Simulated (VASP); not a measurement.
# Zn (I4/mmm) in VASP: relaxation of cell and atoms with PBE

Aim: the relaxation of cell and atoms of Zn with PBE.

Program: VASP 6.6.1. These are calculated values, not measurements. Logs are shortened: lines on timing, memory, paths and dates and some standing lists are left out, and cuts for length are marked.

### 1 The cell of the first run

The structure is tetragonal, space group I4/mmm (No. 139). Conventional cell: a = 2.748 Å, b = 2.748 Å, c = 4.181 Å, α = 90.00°, β = 90.00°, γ = 90.00°. Zn (site symmetry 4/mmm) has 12 Zn at 2.75 to 2.85 Å within 3.6 Å.

### 2 Relaxation of cell and atoms, PBE

Contents of INCAR:

```
SYSTEM = Zn
ALGO     = Normal         ! electronic algorithm
EDIFF    = 1E-7           ! SCF threshold, eV
EDIFFG   = -0.01          ! ionic threshold
ENCUT    = 500            ! plane-wave cutoff, eV
GGA      = PE             ! functional
GGA_COMPAT= .False.      
IBRION   = 2              ! ionic algorithm
ISIF     = 3              ! what is computed and relaxed
ISMEAR   = 0              ! smearing method
LASPH    = .True.         ! aspherical terms in the spheres
LCHARG   = .False.        ! write CHGCAR
LREAL    = .False.        ! projectors in reciprocal space
LWAVE    = .False.        ! write WAVECAR
NELM     = 120            ! most SCF steps
NELMIN   = 4            
NSW      = 100            ! ionic steps
PREC     = Accurate       ! precision mode
SIGMA    = 0.1            ! smearing width, eV
```

Contents of KPOINTS:

```
k-points
0
Gamma
  28 28 28
  0 0 0
```

Contents of POSCAR:

```
Zn
1.0
   -1.3739567912      1.3739567912      2.0902748231
    1.3739567912     -1.3739567912      2.0902748231
    1.3739567912      1.3739567912     -2.0902748231
Zn
1
Direct
    0.0000000000      0.0000000000      0.0000000000
```

Potentials or basis: VASP PAW PBE potentials, release 64 (Zn).

Command:

```
$ cat potpaw_PBE.64/Zn/POTCAR > POTCAR
$ mpirun -np 1 vasp_std > vasp.out
```

OUTCAR:

```text
SYSTEM = Zn
   EDIFF = 1E-7
   EDIFFG = -0.01
   ENCUT = 500
   GGA = PE
   IBRION = 2
   ISIF = 3
   ISMEAR = 0
   LASPH = .True.
   LREAL = .False.
   NELM = 120
   NELMIN = 4
   NSW = 100
   PREC = Accurate

 ion  position               nearest neighbor table
   1  0.000  0.000  0.000-

  LATTYP: Found a body centered tetragonal cell.
 ALAT       =     2.7479135824
 C/A-ratio  =     1.5213541186

  Lattice vectors:

 A1 = (  -1.3739567912,   1.3739567912,   2.0902748231)
 A2 = (   1.3739567912,  -1.3739567912,   2.0902748231)
 A3 = (   1.3739567912,   1.3739567912,  -2.0902748231)

Analysis of symmetry for initial positions (statically):
=====================================================================
 Subroutine PRICEL returns:
 Original cell was already a primitive cell.

 Routine SETGRP: Setting up the symmetry group for a
 body centered tetragonal supercell.

 Subroutine GETGRP returns: Found 16 space group operations
 (whereof 16 operations were pure point group operations)
 out of a pool of 16 trial point group operations.

The static configuration has the point symmetry D_4h.

Analysis of symmetry for dynamics (positions and initial velocities):
=====================================================================
 Subroutine PRICEL returns:
 Original cell was already a primitive cell.

 Routine SETGRP: Setting up the symmetry group for a
 body centered tetragonal supercell.

 Subroutine GETGRP returns: Found 16 space group operations
 (whereof 16 operations were pure point group operations)
 out of a pool of 16 trial point group operations.

The dynamic configuration has the point symmetry D_4h.

 Subroutine INISYM returns: Found 16 space group operations
 (whereof 16 operations are pure point group operations),
 and found     1 'primitive' translations

----------------------------------------------------------------------------------------

                                     Primitive cell

  volume of cell :      15.7837

  direct lattice vectors                    reciprocal lattice vectors
    -1.373956791  1.373956791  2.090274823     0.000000000  0.363912463  0.239202996
     1.373956791 -1.373956791  2.090274823     0.363912463  0.000000000  0.239202996
     1.373956791  1.373956791 -2.090274823     0.363912463  0.363912463  0.000000000

  length of vectors
     2.853903181  2.853903181  2.853903181     0.435488638  0.435488638  0.514649941

  position of ions in fractional coordinates (direct lattice)
     0.000000000  0.000000000  0.000000000

  ion indices of the primitive-cell ions
   primitive index   ion index
                 1           1

----------------------------------------------------------------------------------------

 KPOINTS: k-points

Automatic generation of k-mesh.
 Grid dimensions read from file:
 generate k-points for:   28   28   28

 Generating k-lattice:

  Cartesian coordinates                     Fractional coordinates (reciprocal lattice)
     0.000000000  0.012996874  0.008542964     0.035714286 -0.000000000  0.000000000
     0.012996874  0.000000000  0.008542964    -0.000000000  0.035714286  0.000000000
     0.012996874  0.012996874  0.000000000     0.000000000  0.000000000  0.035714286

  Length of vectors
     0.015553166  0.015553166  0.018380355

  Shift w.r.t. Gamma in fractional coordinates (k-lattice)
     0.000000000  0.000000000  0.000000000

 Subroutine IBZKPT returns following result:
 ===========================================

 Found   1639 irreducible k-points:

 Following reciprocal coordinates:
            Coordinates               Weight
  0.000000  0.000000  0.000000      1.000000
  0.035714  0.000000  0.000000      8.000000
  0.071429  0.000000  0.000000      8.000000
  0.107143  0.000000 -0.000000      8.000000
  0.142857  0.000000  0.000000      8.000000
  0.178571  0.000000 -0.000000      8.000000
[... 16 lines left out ...]
  0.285714  0.035714 -0.000000     16.000000
  0.321429  0.035714  0.000000     16.000000
 [... further k-points ...]
   k-points           NKPTS =   1639   k-points in BZ     NKDIM =   1639   number of bands    NBANDS=     10
   number of dos      NEDOS =    301   number of ions     NIONS =      1
   total plane-waves  NPLWV =  13824
   dimension x,y,z NGX =    24 NGY =   24 NGZ =   24
   dimension x,y,z NGXF=    48 NGYF=   48 NGZF=   48
   ions per type =               1
   NGX,Y,Z   is equivalent  to a cutoff of  13.98, 13.98, 13.98 a.u.
   NGXF,Y,Z  is equivalent  to a cutoff of  27.96, 27.96, 27.96 a.u.
 SYSTEM =  Zn
   PREC   = accura    normal or accurate (medium, high low for compatibility)
   ISTART =      0    job   : 0-new  1-cont  2-samecut
   ICHARG =      2    charge: 1-file 2-atom 10-const
   ISPIN  =      1    spin polarized calculation?
   LNONCOLLINEAR =      F non collinear calculations
   LSORBIT =      F    spin-orbit coupling
   LASPH  =      T    aspherical Exc in radial PAW
   ENCUT  =  500.0 eV  36.75 Ry    6.06 a.u.   5.20  5.20  5.20*2*pi/ulx,y,z
   NELM   =    120;   NELMIN=  4; NELMDL= -5     # of ELM steps
   EDIFF  = 0.1E-06   stopping-criterion for ELM
   LREAL  =      F    real-space projection
   EDIFFG = -.1E-01   stopping-criterion for IOM
   NSW    =    100    number of steps for IOM
   IBRION =      2    ionic relax: 0-MD 1-quasi-New 2-CG
   NFREE  =      1    steps in history (QN), initial steepest desc. (CG)
   ISIF   =      3    stress and relaxation
   ISYM   =      2    0-nonsym 1-usesym 2-fastsym
   POTIM  = 0.5000    time-step for ionic-motion
   TEBEG  =    0.0;   TEEND  =   0.0 temperature during run
   PSTRESS=    0.0 pullay stress
   NELECT =      12.0000    total number of electrons
   NUPDOWN=      -1.0000    fix difference up-down
   EMIN   =  10.00;   EMAX   =-10.00  energy-range for DOS
   EFERMI =   0.00;   METHOD = LEGACY
   ISMEAR =     0;   SIGMA  =   0.10  broadening in eV -4-tet -1-fermi 0-gaus
   EFERMI_NEDOS =   21; number of points for ismear=-14 and -15
   IALGO  =     38    algorithm
   IMIX   =      4    mixing-type and parameters
     AMIX     =   0.40;   BMIX     =  1.00
     AMIX_MAG =   1.60;   BMIX_MAG =  1.00
  volume/ion in A,a.u.               =      15.78       106.51
  Fermi-wavevector in a.u.,A,eV,Ry     =   1.494166  2.823564 30.375426  2.232531
  Thomas-Fermi vector in A             =   2.606473
   LORBIT       =      0    0 simple, 1 ext, 2 COOP (PROOUT), +10 PAW based schemes
   GGA     = PE    functional components
   LHFCALC =     F    Hartree Fock is set to
   AEXX    =    0.0000 exact exchange contribution
   IVDW    =     0    specifies the selected vdW correction
   LEPSILON=     F    determine dielectric tensor
   LRPA    =     F    only Hartree local field effects (RPA)
 conjugate gradient relaxation of ions
 non-spin polarized calculation
 Gauss-broadening in eV      SIGMA  =   0.10
  energy-cutoff  :      500.00
  volume of cell :       15.78
 maximum number of plane-waves:       414
 NGX is ok and might be reduce to    24

--------------------------------------- Ionic step        1  -------------------------------------------

 number of electron      11.9999994 magnetization

 Free energy of the ion-electron system (eV)
  ---------------------------------------------------
  ext. energy  EPLUGINS =         0.00000000
  ---------------------------------------------------
  free energy    TOTEN  =        -1.07160037 eV

  energy without entropy =       -1.06993061  energy(sigma->0) =       -1.07076549

------------------------ aborting loop because EDIFF is reached ----------------------------------------

  FORCE on cell =-STRESS in cart. coord.  units (eV):
  Direction    XX          YY          ZZ          XY          YZ          ZX
  --------------------------------------------------------------------------------------
  -------------------------------------------------------------------------------------
  Total       -0.0617312     -0.0617312     -0.4840105      0.0000000     -0.0000000      0.0000000
  in kB       -6.2662207     -6.2662207    -49.1310274      0.0000000     -0.0000000      0.0000000
  external PRESSURE =     -20.5544896 kB  Pullay stress =       0.0000000 kB
[... 230 lines left out ...]
  energy  without entropy=       -1.0839341681  energy(sigma->0) =       -1.08473592

--------------------------------------- Ionic step        8  -------------------------------------------

 number of electron      12.0000008 magnetization

 Free energy of the ion-electron system (eV)
  ---------------------------------------------------
  ext. energy  EPLUGINS =         0.00000000
  ---------------------------------------------------
  free energy    TOTEN  =        -1.08555004 eV

  energy without entropy =       -1.08395216  energy(sigma->0) =       -1.08475110

 E-fermi :   3.0317     XC(G=0): -11.5604

 val. band max:        3.0284953476   @ k =  -0.2500   0.4286   0.2500
 cond. band min:       3.0327157359   @ k =  -0.0357   0.4286   0.0357
 fundamental gap:      0.0042203883
 Fermi energy:         3.0316758932

 k-point     1 :       0.0000    0.0000    0.0000
  band No.  band energies     occupation
      1      -7.2679      2.00000
      2      -4.5514      2.00000
      3      -4.5508      2.00000
      4      -4.5508      2.00000
      5      -4.1741      2.00000
      6      -4.1734      2.00000
      7      21.2867      0.00000
      8      21.2867      0.00000
      9      21.2875      0.00000
     10      21.9294      0.00000
[... 287 lines left out ...]
 k-point    24 :       0.3214    0.0357    0.0000
  band No.  band energies     occupation
      1      -5.2835      2.00000
      2      -4.5068      2.00000
      3      -4.5004      2.00000
      4      -4.0435      2.00000
      5      -4.0348      2.00000
      6      -3.2695      2.00000
      7       6.9108      0.00000
      8      17.4626      0.00000
      9      19.2085      0.00000
     10      20.9105      0.00000

 [... further k-points ...]

------------------------ aborting loop because EDIFF is reached ----------------------------------------

  FORCE on cell =-STRESS in cart. coord.  units (eV):
  Direction    XX          YY          ZZ          XY          YZ          ZX
  --------------------------------------------------------------------------------------
  -------------------------------------------------------------------------------------
  Total       -0.0001959     -0.0001959     -0.0007703      0.0000000     -0.0000000     -0.0000000
  in kB       -0.0206299     -0.0206299     -0.0811007      0.0000000     -0.0000000     -0.0000000
  external PRESSURE =      -0.0407868 kB  Pullay stress =       0.0000000 kB
[... 16 lines left out ...]
  FREE ENERGIE OF THE ION-ELECTRON SYSTEM (eV)
  ---------------------------------------------------
  free  energy   TOTEN  =        -1.0855500373 eV

  energy  without entropy=       -1.0839521595  energy(sigma->0) =       -1.08475110

 reached required accuracy - stopping structural energy minimisation
```

Run time: 27 min. Hardware: 1 thread of Oxide Virtual Turin-like, shared host; peak memory 0.36 GiB.

What came out:

```
Free energy                           : -1.0856 eV
Relaxed volume                        : 15.22 Å³/atom
Relaxed cell                          : a = 2.782 Å, b = 2.782 Å, c = 2.782 Å, α = 120.01°, β = 120.01°, γ = 89.99°
Space group after relaxing (to 0.1 Å) : Fm-3m (No. 225)
Energy gained by relaxing             : 13.9 meV/atom
Ionic steps                           : 8
Pressure after relaxing               : 0.0 GPa
Band gap on the k mesh                : zero (bands 6 and 7 overlap by 3.63 eV)
```

Step by step:
```csv
step,energy change (eV),largest force (eV/Å),pressure (GPa),volume (Å³)
1,0.0000,0.0000,-2.06,15.78
2,-0.0085,0.0000,-0.34,15.32
3,-0.0105,0.0000,1.04,15.01
4,-0.0131,0.0000,0.43,15.13
5,-0.0135,0.0000,-0.48,15.32
6,-0.0139,0.0000,-0.13,15.25
7,-0.0139,0.0000,-0.09,15.24
8,-0.0139,0.0000,0.00,15.22
```

Final structure:
```xyz
1
Lattice="-1.3907 1.3907 1.9672 1.3907 -1.3907 1.9672 1.3907 1.3907 -1.9672" Properties=species:S:1:pos:R:3 pbc="T T T"
Zn    2.7813    0.0000    0.0000
```
